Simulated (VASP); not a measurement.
The system is NbC.

```xyz
2
Lattice="0.0000 2.2000 2.2000 2.2000 0.0000 2.2000 2.2000 2.2000 0.0000" Properties=species:S:1:pos:R:3 pbc="T T T"
Nb    0.0000    0.0000    0.0000
C     2.2000    2.2000    2.2000
```

Base run:

```yaml
Program: VASP 6.6.1
Functional: r2SCAN-based global hybrid with 15 % exact exchange
Potentials_or_basis: VASP PAW PBE potentials, release 64 (Nb_sv, C)
Cutoff: 580 eV
k_mesh: 8 × 8 × 8
Occupations: gaussian, width 0.05 eV
Spin: no spin polarisation
```

Its results: band gap on the k mesh zero (an odd number of electrons rules out a gap without spin polarisation); pressure 15.1 GPa.

Task: The run is repeated on the same cell with these changes: functional from r2SCAN-based global hybrid with 15 % exact exchange to PBE-based global hybrid with 20 % exact exchange; cutoff from 580 eV to 520 eV; share of exact exchange from 0.15 to 0.2. What comes out?

Result: Band gap on the k mesh zero (an odd number of electrons rules out a gap without spin polarisation); pressure 13.2 GPa.

Caveats: the cell stands under pressure; the PAW data sets were made with another functional, which shifts forces and pressure a little; an odd number of electrons without spin polarisation forces a metal; a magnetic or distorted state may lie lower.

Cost: of two timed runs behind this (inputs of 2 atoms), the shorter needed 41 min of wall time and the longer 43 min, on 4 MPI ranks of Intel Xeon Platinum 8259CL (Skylake/Cascade Lake) or Intel Xeon Platinum 8375C (Ice Lake). Launch command: `mpirun -np 4 vasp_std > vasp.out`. The hosts were shared with other jobs, which can slow a run.
